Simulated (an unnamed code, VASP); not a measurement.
# One calculation of Ti, two programs

```
CELL_PARAMETERS angstrom
0.00000 2.14057 2.00053
2.07055 0.00000 2.00053
2.07055 2.14057 0.00000
ATOMIC_POSITIONS crystal
Ti 0.00000 0.00000 0.00000
```

Change from the starting cell: normal strain along x +0.0350, normal strain along y +0.0700.

Alike in both runs: task single point; functional LDA; k mesh 20 × 20 × 20; occupations gaussian, width 0.15 eV; no spin polarisation.

|  | VASP | unnamed code |
| --- | --- | --- |
| version | VASP 6.6.1 | unnamed code |
| potentials or method | VASP PAW LDA potentials, release 64 (Ti_sv), cutoff 520 eV | scalar-relativistic, plane waves, PAW |
| valence electrons in the cell | 12 | 12 |

```csv
,VASP,unnamed code,unnamed code less VASP
gap on the k mesh at the Fermi level (eV),none,none,-
pressure (GPa),-10.7,-10.4,+0.30
"traceless stress, the component that is largest in VASP (GPa)",1.02,1.02,+0.007
```

LDA's correlation is that of Perdew and Zunger in VASP and of Perdew and Wang (1992) in the unnamed code. A gap of «none» marks a metal or a gap that the smearing closes.

Time and hardware:

- unnamed code: 5.2 s of wall time on 1 thread of an AMD EPYC 9R45 (Zen 5), started by `dft run input.yaml --threads 1 --pin off --max-ram 2048MiB --backend cpu --events-out ev --progress --plain --runs-dir out`.

Each time is that of a single run on a host shared with other jobs, which can slow it. A time includes anything else that the run computed. The unnamed code was a development build.
